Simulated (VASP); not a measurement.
# MnS (Fm-3m) in VASP: notebook

The runs below take MnS through single point, with PBE+U.

All numbers are computed with VASP 6.6.1; they aren't measurements. Logs are shortened: lines on timing, memory, paths and dates and some standing lists are left out, and cuts for length are marked.

### Step 1. The cell of the first run

Symmetry: Fm-3m, No. 225, cubic system. The conventional cell has a = 5.224 Å, b = 5.224 Å, c = 5.224 Å, α = 90.00°, β = 90.00°, γ = 90.00°. Mn (site symmetry m-3m) has 6 S at 2.61 Å within 3.4 Å. S (site symmetry m-3m) has 6 Mn at 2.61 Å within 3.4 Å.

### Step 2. Single point, PBE+U, collinear spin, ferromagnetic start

Contents of INCAR:

```
SYSTEM = MnS
ALGO = Normal
EDIFF = 1E-6
ENCUT = 500
GGA = PE
GGA_COMPAT = .FALSE.
ISIF = 2
ISMEAR = 0
ISPIN = 2
LASPH = .TRUE.
LCHARG = .TRUE.
LDAU = .TRUE.
LDAUJ = 0 0
LDAUL = 2 -1
LDAUPRINT = 1
LDAUTYPE = 2
LDAUU = 6 0
LELF = .TRUE.
LMAXMIX = 4
LORBIT = 11
LREAL = .FALSE.
LVHAR = .TRUE.
LWAVE = .FALSE.
MAGMOM = 5 0
NBANDS = 20
NELM = 200
PREC = Accurate
SIGMA = 0.05
```

Contents of KPOINTS:

```
k-points
0
G
  6 6 6
  0 0 0
```

Contents of POSCAR:

```
MnS
1.0
    0.0000000000      2.6122498900      2.6122498900
    2.6122498900      0.0000000000      2.6122498900
    2.6122498900      2.6122498900      0.0000000000
Mn S
1 1
Direct
    0.0000000000      0.0000000000      0.0000000000
    0.5000000000      0.5000000000      0.5000000000
```

Potentials or basis: VASP PAW PBE potentials, release 64 (Mn_pv, S).

On the command line:

```bash
$ cat potpaw_PBE.64/Mn_pv/POTCAR potpaw_PBE.64/S/POTCAR > POTCAR
$ mpirun -np 1 vasp_std > vasp.out
```

OUTCAR:

```text
SYSTEM = MnS
   EDIFF = 1E-6
   ENCUT = 500
   GGA = PE
   ISIF = 2
   ISMEAR = 0
   ISPIN = 2
   LASPH = .TRUE.
   LORBIT = 11
   LREAL = .FALSE.
   NELM = 200
   PREC = Accurate

 ion  position               nearest neighbor table
   1  0.000  0.000  0.000-   2 2.61   2 2.61   2 2.61   2 2.61   2 2.61   2 2.61
   2  0.500  0.500  0.500-   1 2.61   1 2.61   1 2.61   1 2.61   1 2.61   1 2.61

  LATTYP: Found a face centered cubic cell.
 ALAT       =     5.2244997800

  Lattice vectors:

 A1 = (   0.0000000000,   2.6122498900,   2.6122498900)
 A2 = (   2.6122498900,   0.0000000000,   2.6122498900)
 A3 = (   2.6122498900,   2.6122498900,   0.0000000000)

Analysis of symmetry for initial positions (statically):
=====================================================================
 Subroutine PRICEL returns:
 Original cell was already a primitive cell.

 Routine SETGRP: Setting up the symmetry group for a
 face centered cubic supercell.

 Subroutine GETGRP returns: Found 48 space group operations
 (whereof 48 operations were pure point group operations)
 out of a pool of 48 trial point group operations.

The static configuration has the point symmetry O_h .

Analysis of symmetry for dynamics (positions and initial velocities):
=====================================================================
 Subroutine PRICEL returns:
 Original cell was already a primitive cell.

 Routine SETGRP: Setting up the symmetry group for a
 face centered cubic supercell.

 Subroutine GETGRP returns: Found 48 space group operations
 (whereof 48 operations were pure point group operations)
 out of a pool of 48 trial point group operations.

The dynamic configuration has the point symmetry O_h .

Analysis of structural, dynamic, and magnetic symmetry:
=====================================================================
 Subroutine PRICEL returns:
 Original cell was already a primitive cell.

 Routine SETGRP: Setting up the symmetry group for a
 face centered cubic supercell.

[... 163 lines left out ...]
  o =  0.0614  v =  0.0000  0.0000  0.0000  0.0000  0.0000  0.0000 -0.0000 -0.0215  0.0000 -0.9998      0.0000  0.0000  0.0000  0.0000  0.0000  0.0000  0.0000  0.0000  0.0000  0.0000
  o =  0.9406  v =  0.0000 -0.6481 -0.0000  0.7616  0.0000  0.0000  0.0000  0.0000  0.0000  0.0000      0.0000  0.0000  0.0000  0.0000  0.0000  0.0000  0.0000  0.0000  0.0000  0.0000
  o =  0.9406  v =  1.0000  0.0000  0.0000  0.0000  0.0000  0.0000  0.0000  0.0000  0.0000  0.0000      0.0000  0.0000  0.0000  0.0000  0.0000  0.0000  0.0000  0.0000  0.0000  0.0000
  o =  0.9406  v =  0.0000 -0.7616 -0.0000 -0.6481  0.0000  0.0000  0.0000  0.0000  0.0000  0.0000      0.0000  0.0000  0.0000  0.0000  0.0000  0.0000  0.0000  0.0000  0.0000  0.0000
  o =  0.9625  v =  0.0000 -0.0000  0.9881 -0.0000  0.1541  0.0000  0.0000  0.0000  0.0000  0.0000      0.0000  0.0000  0.0000  0.0000  0.0000  0.0000  0.0000  0.0000  0.0000  0.0000
  o =  0.9625  v =  0.0000 -0.0000  0.1541 -0.0000 -0.9881  0.0000  0.0000  0.0000  0.0000  0.0000      0.0000  0.0000  0.0000  0.0000  0.0000  0.0000  0.0000  0.0000  0.0000  0.0000

 number of electron      18.9999987 magnetization       4.9999994

 Free energy of the ion-electron system (eV)
  ---------------------------------------------------
  ext. energy  EPLUGINS =         0.00000000
  ---------------------------------------------------
  free energy    TOTEN  =       -12.53049674 eV

  energy without entropy =      -12.53049674  energy(sigma->0) =      -12.53049674

 E-fermi :   6.4178     XC(G=0): -10.5468

 val. band max:        6.0949970020   @ k =   0.5000   0.0000   0.0000
 cond. band min:       7.3596983975   @ k =   0.5000   0.5000   0.0000
 fundamental gap:      1.2647013955
 Fermi energy:         6.4177853087

 spin component 1

 k-point     1 :       0.0000    0.0000    0.0000
  band No.  band energies     occupation
      1     -44.3922      1.00000
      2     -44.3922      1.00000
      3     -44.3922      1.00000
      4      -7.7177      1.00000
      5       0.5181      1.00000
      6       0.5181      1.00000
[... 344 lines left out ...]
      6       0.2625      1.00000
[... 12 lines left out ...]
     19      20.8953      0.00000
     20      22.0404      0.00000
 Fermi energy:         6.4177853087

 spin component 2

 k-point     1 :       0.0000    0.0000    0.0000
  band No.  band energies     occupation
      1     -39.4292      1.00000
      2     -39.4292      1.00000
      3     -39.4292      1.00000
      4      -7.4821      1.00000
      5       5.1073      1.00000
      6       5.1073      1.00000
[... 357 lines left out ...]
     19      21.2152      0.00000
     20      23.5525      0.00000

------------------------ aborting loop because EDIFF is reached ----------------------------------------

  FORCE on cell =-STRESS in cart. coord.  units (eV):
  Direction    XX          YY          ZZ          XY          YZ          ZX
  --------------------------------------------------------------------------------------
  -------------------------------------------------------------------------------------
  Total        1.0709181      1.0709181      1.0709181      0.0000000      0.0000000     -0.0000000
  in kB       48.1274326     48.1274326     48.1274326      0.0000000      0.0000000     -0.0000000
  external PRESSURE =      48.1274326 kB  Pullay stress =       0.0000000 kB

 VOLUME and BASIS-vectors are now :
 -----------------------------------------------------------------------------
  energy-cutoff  :      500.00
  volume of cell :       35.65
      direct lattice vectors                 reciprocal lattice vectors
     0.000000000  2.612249890  2.612249890    -0.191405884  0.191405884  0.191405884
     2.612249890  0.000000000  2.612249890     0.191405884 -0.191405884  0.191405884
     2.612249890  2.612249890  0.000000000     0.191405884  0.191405884 -0.191405884

 POSITION                                       TOTAL-FORCE (eV/Angst)
 -----------------------------------------------------------------------------------
      0.00000      0.00000      0.00000        -0.000000     -0.000000     -0.000000
      2.61225      2.61225      2.61225         0.000000      0.000000      0.000000
 -----------------------------------------------------------------------------------
    total drift:                               -0.000000      0.000000      0.000000

  FREE ENERGIE OF THE ION-ELECTRON SYSTEM (eV)
  ---------------------------------------------------
  free  energy   TOTEN  =       -12.5304967415 eV

  energy  without entropy=      -12.5304967415  energy(sigma->0) =      -12.53049674

 total charge

# of ion       s       p       d       tot
------------------------------------------
    1        0.218   6.170   4.888  11.275
    2        1.320   2.476   0.000   3.795
--------------------------------------------------
tot          1.537   8.646   4.888  15.070

 magnetization (x)

# of ion       s       p       d       tot
------------------------------------------
    1        0.047   0.037   4.579   4.662
    2        0.017   0.039   0.000   0.056
--------------------------------------------------
tot          0.064   0.075   4.579   4.717
```

OSZICAR:

```text
N       E                     dE             d eps       ncg     rms          rms(c)
DAV:   1     0.158999655541E+03    0.15900E+03   -0.10325E+04  1280   0.991E+02
DAV:   2    -0.364998097712E+01   -0.16265E+03   -0.15348E+03  1336   0.283E+02
DAV:   3    -0.115331341607E+02   -0.78832E+01   -0.78164E+01  1488   0.682E+01
DAV:   4    -0.116237539168E+02   -0.90620E-01   -0.90566E-01  1428   0.747E+00
DAV:   5    -0.116251113280E+02   -0.13574E-02   -0.13574E-02  1436   0.949E-01    0.112E+01
DAV:   6    -0.119562538167E+02   -0.33114E+00   -0.44911E+00  1392   0.251E+01    0.111E+01
DAV:   7    -0.123394789147E+02   -0.38323E+00   -0.62583E-01  1384   0.672E+00    0.661E+00
DAV:   8    -0.124895677418E+02   -0.15009E+00   -0.13560E-01  1312   0.385E+00    0.361E+00
DAV:   9    -0.125300069136E+02   -0.40439E-01   -0.18430E-02  1436   0.152E+00    0.528E-01
DAV:  10    -0.125301082551E+02   -0.10134E-03   -0.32505E-03  1392   0.618E-01    0.284E-01
DAV:  11    -0.125303482208E+02   -0.23997E-03   -0.33350E-04  1428   0.190E-01    0.149E-01
DAV:  12    -0.125304512578E+02   -0.10304E-03   -0.88992E-05  1400   0.112E-01    0.901E-02
DAV:  13    -0.125304877576E+02   -0.36500E-04   -0.31344E-05  1364   0.443E-02    0.260E-02
DAV:  14    -0.125304960686E+02   -0.83110E-05   -0.66333E-06  1468   0.235E-02    0.905E-03
DAV:  15    -0.125304967415E+02   -0.67287E-06   -0.18091E-06  1124   0.900E-03
   1 F= -.12530497E+02 E0= -.12530497E+02  d E =-.414873E-21  mag=     5.0000
```

It took 25 s on 1 thread of Intel Xeon 8481C, shared host; peak memory 0.17 GiB.

What came out:

| Property | Result |
| --- | --- |
| Free energy | -12.5305 eV |
| Pressure | 4.8 GPa |
| Band gap on the k mesh | 1.26 eV (least direct gap 3.20 eV) |
| Net moment | 5.00 μB per cell |
| Site moments | Mn +4.66; S +0.06 μB |
| Valence electrons inside the program's atomic spheres | Mn 11.28; S 3.79 |

Eigenvalues of the final occupation matrices:
```
    site  spin  trace               eigenvalues
site 1 d     1   4.75  0.94 0.94 0.94 0.96 0.96
site 1 d     2   0.16  0.01 0.01 0.01 0.06 0.06
```

Caveat: the cell stands under pressure; a cell with one magnetic atom can't hold antiferromagnetic order, which such compounds often take. A k mesh can miss the band edges.

### Step 3. Single point, PBE+U, collinear spin, ferromagnetic start

Contents of INCAR:

```
SYSTEM = MnS
ALGO = Normal
EDIFF = 1E-6
ENCUT = 500
GGA = PE
GGA_COMPAT = .False.
ISIF = 2
ISMEAR = 0
ISPIN = 2
LASPH = .True.
LCHARG = .False.
LDAU = .True.
LDAUJ = 0 0
LDAUL = 2 -1
LDAUPRINT = 1
LDAUTYPE = 2
LDAUU = 6 0
LMAXMIX = 4
LORBIT = 11
LREAL = .False.
LWAVE = .False.
MAGMOM = 5.01 0.08
NBANDS = 20
NELM = 200
PREC = Accurate
SIGMA = 0.05
```

Contents of KPOINTS:

```
k-points
0
Gamma
  6 6 6
  0 0 0
```

POSCAR is that of step 2.

Potentials or basis: VASP PAW PBE potentials, release 64 (Mn_pv, S).

On the command line:

```bash
$ cat potpaw_PBE.64/Mn_pv/POTCAR potpaw_PBE.64/S/POTCAR > POTCAR
$ mpirun -np 1 vasp_std > vasp.out
```

OUTCAR:

```text
SYSTEM = MnS
   EDIFF = 1E-6
   ENCUT = 500
   GGA = PE
   ISIF = 2
   ISMEAR = 0
   ISPIN = 2
   LASPH = .True.
   LORBIT = 11
   LREAL = .False.
   NELM = 200
   PREC = Accurate

 ion  position               nearest neighbor table
   1  0.000  0.000  0.000-   2 2.61   2 2.61   2 2.61   2 2.61   2 2.61   2 2.61
   2  0.500  0.500  0.500-   1 2.61   1 2.61   1 2.61   1 2.61   1 2.61   1 2.61

  LATTYP: Found a face centered cubic cell.
 ALAT       =     5.2244997800

  Lattice vectors:

 A1 = (   0.0000000000,   2.6122498900,   2.6122498900)
 A2 = (   2.6122498900,   0.0000000000,   2.6122498900)
 A3 = (   2.6122498900,   2.6122498900,   0.0000000000)
[... 974 lines left out ...]

 VOLUME and BASIS-vectors are now :
 -----------------------------------------------------------------------------
  energy-cutoff  :      500.00
  volume of cell :       35.65
      direct lattice vectors                 reciprocal lattice vectors
     0.000000000  2.612249890  2.612249890    -0.191405884  0.191405884  0.191405884
     2.612249890  0.000000000  2.612249890     0.191405884 -0.191405884  0.191405884
     2.612249890  2.612249890  0.000000000     0.191405884  0.191405884 -0.191405884

 POSITION                                       TOTAL-FORCE (eV/Angst)
 -----------------------------------------------------------------------------------
      0.00000      0.00000      0.00000         0.000000     -0.000000     -0.000000
      2.61225      2.61225      2.61225        -0.000000      0.000000      0.000000
 -----------------------------------------------------------------------------------
    total drift:                               -0.000000      0.000000      0.000000

  FREE ENERGIE OF THE ION-ELECTRON SYSTEM (eV)
  ---------------------------------------------------
  free  energy   TOTEN  =       -12.5304967343 eV

  energy  without entropy=      -12.5304967343  energy(sigma->0) =      -12.53049673

 total charge

# of ion       s       p       d       tot
------------------------------------------
    1        0.218   6.170   4.888  11.275
    2        1.320   2.476   0.000   3.795
--------------------------------------------------
tot          1.537   8.646   4.888  15.070

 magnetization (x)

# of ion       s       p       d       tot
------------------------------------------
    1        0.047   0.037   4.579   4.662
    2        0.017   0.039   0.000   0.056
--------------------------------------------------
tot          0.064   0.075   4.579   4.717
```

OSZICAR:

```text
N       E                     dE             d eps       ncg     rms          rms(c)
DAV:   1     0.159006353926E+03    0.15901E+03   -0.10097E+04  1280   0.962E+02
DAV:   2    -0.365242020609E+01   -0.16266E+03   -0.15349E+03  1336   0.283E+02
DAV:   3    -0.115356024548E+02   -0.78832E+01   -0.78162E+01  1488   0.682E+01
DAV:   4    -0.116262358335E+02   -0.90633E-01   -0.90580E-01  1428   0.747E+00
DAV:   5    -0.116275934682E+02   -0.13576E-02   -0.13576E-02  1432   0.950E-01    0.112E+01
DAV:   6    -0.119588110822E+02   -0.33122E+00   -0.45058E+00  1392   0.251E+01    0.111E+01
DAV:   7    -0.123429436479E+02   -0.38413E+00   -0.62875E-01  1388   0.672E+00    0.661E+00
DAV:   8    -0.124900647797E+02   -0.14712E+00   -0.13466E-01  1316   0.383E+00    0.361E+00
DAV:   9    -0.125300111162E+02   -0.39946E-01   -0.18345E-02  1432   0.151E+00    0.530E-01
DAV:  10    -0.125301182520E+02   -0.10714E-03   -0.32178E-03  1400   0.614E-01    0.285E-01
DAV:  11    -0.125303502591E+02   -0.23201E-03   -0.32886E-04  1428   0.188E-01    0.151E-01
DAV:  12    -0.125304503199E+02   -0.10006E-03   -0.88545E-05  1392   0.112E-01    0.908E-02
DAV:  13    -0.125304865048E+02   -0.36185E-04   -0.31349E-05  1376   0.442E-02    0.264E-02
DAV:  14    -0.125304961739E+02   -0.96691E-05   -0.69225E-06  1468   0.246E-02    0.880E-03
DAV:  15    -0.125304967343E+02   -0.56046E-06   -0.18538E-06  1108   0.904E-03
   1 F= -.12530497E+02 E0= -.12530497E+02  d E =-.415668E-21  mag=     5.0000
```

It took 33 s on 1 thread of Intel Xeon 8481C, shared host; peak memory 0.17 GiB.

Results:

```
Free energy                                           : -12.5305 eV
Pressure                                              : 4.8 GPa
Band gap on the k mesh                                : 1.26 eV (least direct gap 3.20 eV)
Net moment                                            : 5.00 μB per cell
Site moments                                          : Mn +4.66; S +0.06 μB
Valence electrons inside the program's atomic spheres : Mn 11.28; S 3.79
```

Eigenvalues of the final occupation matrices:
```csv
site,spin,trace,eigenvalues
site 1 d,1,4.75,0.94 0.94 0.94 0.96 0.96
site 1 d,2,0.16,0.01 0.01 0.01 0.06 0.06
```

Caveat: the cell stands under pressure; a cell with one magnetic atom can't hold antiferromagnetic order, which such compounds often take. A k mesh can miss the band edges.
